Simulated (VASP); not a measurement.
Tl:

```xyz
2
Lattice="3.4560 0.0000 0.0000 -1.7280 2.9930 0.0000 0.0000 0.0000 5.5250" Properties=species:S:1:pos:R:3 pbc="T T T"
Tl    0.0000    1.9953    1.3813
Tl    1.7280    0.9977    4.1438
```

Base run:

```yaml
Program: VASP 6.6.1
Functional: PBE
Potentials_or_basis: VASP PAW PBE potentials, release 64 (Tl_d)
Cutoff: 520 eV
k_mesh: 12 × 12 × 7
Occupations: fermi-dirac, width 0.03 eV
Spin: no spin polarisation
```

Its results: band gap on the k mesh zero (bands 13 and 14 overlap by 4.39 eV); pressure 3.1 GPa.

Problem. The run is repeated on the same cell with these changes: functional from PBE to PBEsol; further incar settings from ALGO = Normal; EDIFF = 1e-06; NBANDS = 20 to ALGO = Normal; EDIFF = 1e-08; NBANDS = 20. What comes out?

Solution. Band gap on the k mesh zero (bands 13 and 14 overlap by 4.40 eV); pressure -0.1 GPa.

Caveats: spin-orbit coupling is left out, which moves the levels of the heavy elements; the cell stands under pressure (at least some runs); the PAW data sets were made with another functional, which shifts forces and pressure a little (at least some runs).

Timing: of two timed runs behind this (inputs of 2 atoms), the shorter needed 34 s of wall time and the longer 39 s, on one MPI rank of Intel Xeon 8481C. For example: PBE single point, 34 s. Launch command: `mpirun -np 1 vasp_std > vasp.out`. The hosts were shared with other jobs, which can slow a run.
